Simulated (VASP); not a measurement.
Here is a VASP 6.6.1 calculation.

INCAR

```
SYSTEM = MgCd3O2
ALGO = Normal ; EDIFF = 1E-6
ENCUT = 600 ; GGA = PE
GGA_COMPAT = .False. ; ISIF = 2
ISMEAR = 0 ; LASPH = .True.
LCHARG = .False. ; LREAL = .False.
LWAVE = .False. ; NBANDS = 34
NELM = 120 ; PREC = Accurate
SIGMA = 0.2
```

KPOINTS

```
k-points
0
Gamma
  4 4 3
  0 0 0
```

Contents of POSCAR:

```
MgCd3O2
1.0
    5.4676554002      0.0000000034      0.0000000000
   -2.7338277031      4.7351284740      0.0000000000
    0.0000000000      0.0000000000      7.6300934075
Mg Cd O
1 3 2
Direct
    0.0000000000      0.0000000000      0.5000000000
    0.3333333333      0.6666666667      0.0000000000
    0.6666666667      0.3333333333      0.0000000000
    0.0000000000      0.0000000000      0.0000000000
    0.0000000000      0.0000000000      0.7361256474
    0.0000000000      0.0000000000      0.2638743526
```

Potentials or basis: VASP PAW PBE potentials, release 64 (Mg, Cd, O).

Run with:

```bash
$ cat potpaw_PBE.64/Mg/POTCAR potpaw_PBE.64/Cd/POTCAR potpaw_PBE.64/O/POTCAR > POTCAR
$ mpirun -np 1 vasp_std > vasp.out
```

Problem. Predict the largest force.

Solution. 0.185 eV/Å.

Problem. Estimate the band gap on the k mesh.

Solution. Zero (bands 25 and 26 overlap by 1.03 eV).

Forces on the atoms (eV/Å):
```
Mg   0.000  0.000  0.000
Cd   0.000  0.000  0.000
Cd   0.000  0.000  0.000
Cd   0.000  0.000  0.000
O    0.000  0.000 -0.185
O    0.000  0.000  0.185
```

Cost: the PBE single point behind this (6 atoms in its input) took 62 s (wall time) on one MPI rank of Intel Xeon 8481C. The host was shared with other jobs, which can slow a run.
